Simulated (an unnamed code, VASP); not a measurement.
## YN: VASP beside the unnamed code

```
CELL_PARAMETERS angstrom
0.00000 2.64119 2.64119
2.64119 0.00000 2.64119
2.64119 2.64119 0.00000
ATOMIC_POSITIONS crystal
Y 0.00000 0.00000 0.00000
N 0.25000 0.25000 0.25000
```

Alike in both runs: functional PBE; k mesh 6 × 6 × 6; occupations gaussian, width 0.1 eV; no spin polarisation.

The unnamed code relaxed the structure, and its values are those at the end. VASP's run is a single point on that final structure, the one shown.

```csv
,VASP,unnamed code
version,VASP 6.6.1,unnamed code
potentials or method,"VASP PAW PBE potentials, release 64 (Y_sv, N), cutoff 600 eV","scalar-relativistic, plane waves, PAW"
valence electrons in the cell,16,16
```

|  | VASP | unnamed code | unnamed code less VASP |
| --- | --- | --- | --- |
| gap on the k mesh at the Fermi level (eV) | 2.05 | 2.06 | +0.014 |
| least direct gap on the mesh (eV) | 2.24 | 2.24 | +0.003 |
| pressure (GPa) | -0.5 | -0.2 | +0.24 |

Cost of the runs:

|  | VASP | unnamed code |
| --- | --- | --- |
| wall time | not given | 5.9 s |
| run on | 1 core | 1 thread |
| processor | AMD EPYC 9R14 (Zen 4) | Arm Neoverse V2 |
| launch command | `mpirun -np 1 vasp_std > vasp.out` | `dft run input.yaml --threads 1 --pin off --max-ram 2560MiB --backend cpu --events-out ev --progress --plain --runs-dir out` |

Each run was timed once on a shared host, so it is rough. The unnamed code's time covers its whole relaxation, of 6 steps. The unnamed code was a development build.
